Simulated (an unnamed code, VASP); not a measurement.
## One calculation of Si8N, two programs

Contents of INCAR:

```
SYSTEM = Si8N
ALGO = Normal
EDIFF = 1E-6
ENCUT = 520
GGA = PE
GGA_COMPAT = .FALSE.
ISIF = 2
ISMEAR = 0
LASPH = .TRUE.
LCHARG = .TRUE.
LELF = .TRUE.
LREAL = .FALSE.
LVHAR = .TRUE.
LWAVE = .FALSE.
NBANDS = 28
NELM = 120
PREC = Accurate
SIGMA = 0.15
```

KPOINTS

```
k-points
0
G
  6 6 6
  0 0 0
```

POSCAR

```
Si8N
1.0
    4.7218258405      2.7261474201      1.8874557466
   -4.7218258405      2.7261474201      1.8874557466
    0.0000000000     -5.4522948402      1.8874557466
Si N
8 1
Direct
    0.0198044603      0.7179030939      0.5216794332
    0.9801955397      0.2820969061      0.4783205668
    0.7140043589      0.7140043589      0.7140043589
    0.2820969061      0.4783205668      0.9801955397
    0.4783205668      0.9801955397      0.2820969061
    0.7179030939      0.5216794332      0.0198044603
    0.2859956411      0.2859956411      0.2859956411
    0.5216794332      0.0198044603      0.7179030939
    0.3012364272      0.5216794332     -0.3968622063
```

Input for the unnamed code:

```yaml
crystal:
  lattice:
    - [4.7218258405, 2.7261474201, 1.8874557466]
    - [-4.7218258405, 2.7261474201, 1.8874557466]
    - [0.0, -5.4522948402, 1.8874557466]
  atoms:
    - { symbol: Si, position: [0.0198044603, 0.7179030939, 0.5216794332] }
    - { symbol: Si, position: [0.9801955397, 0.2820969061, 0.4783205668] }
    - { symbol: Si, position: [0.7140043589, 0.7140043589, 0.7140043589] }
    - { symbol: Si, position: [0.2820969061, 0.4783205668, 0.9801955397] }
    - { symbol: Si, position: [0.4783205668, 0.9801955397, 0.2820969061] }
    - { symbol: Si, position: [0.7179030939, 0.5216794332, 0.0198044603] }
    - { symbol: Si, position: [0.2859956411, 0.2859956411, 0.2859956411] }
    - { symbol: Si, position: [0.5216794332, 0.0198044603, 0.7179030939] }
    - { symbol: "N", position: [0.3012364272, 0.5216794332, -0.3968622063] }
basis:
  ecutwfc: 420
kpoints:
  mp_grid: { grid: [6, 6, 6] }
hamiltonian:
  xc: pbe
  pseudopotentials: { kind: paw, paw: { folder: soft_1 } }
scf:
  occupations: { method: gaussian, width: 0.15 }
output:
  forces: true
  stress: true
  eigenvalues: true
  write_density: true
  write_potential: true
  elf: true
  volumetric_format: npy
```

Alike in both runs: task single point; functional PBE; k mesh 6 × 6 × 6; occupations gaussian, width 0.15 eV; no spin polarisation.

|  | VASP | unnamed code |
| --- | --- | --- |
| version | VASP 6.6.1 | unnamed code |
| potentials or method | VASP PAW PBE potentials, release 64 (Si, N) | scalar-relativistic, plane waves, PAW |
| plane-wave cutoff (eV) | 520 | 420 |
| valence electrons in the cell | 37 | 37 |

|  | VASP | unnamed code | unnamed code less VASP |
| --- | --- | --- | --- |
| gap on the k mesh at the Fermi level (eV) | none | none | - |
| pressure (GPa) | 8.9 | 9.1 | +0.11 |
| traceless stress, the component that is largest in VASP (GPa) | 4.05 | 4.06 | +0.008 |
| rms of the force components (eV/Å) | 1.739 | 1.740 | +0.0007 |

Atom by atom the forces differ by 0.005 eV/Å (rms over components). A gap of «none» marks a metal or a gap that the smearing closes. The functional is the same, so the differences come from potentials, cutoffs and numerics.

Run times:

- unnamed code: 16 s of wall time on 4 threads of an Arm Neoverse V1, started by `dft run input.yaml --threads 4 --pin off --max-ram 8192MiB --backend cpu --events-out ev --progress --plain --runs-dir out`.

Each time is that of a single run on a host shared with other jobs, which can slow it. A run may also have computed things that aren't shown. The unnamed code was a development build. These times show the scale of the cost.
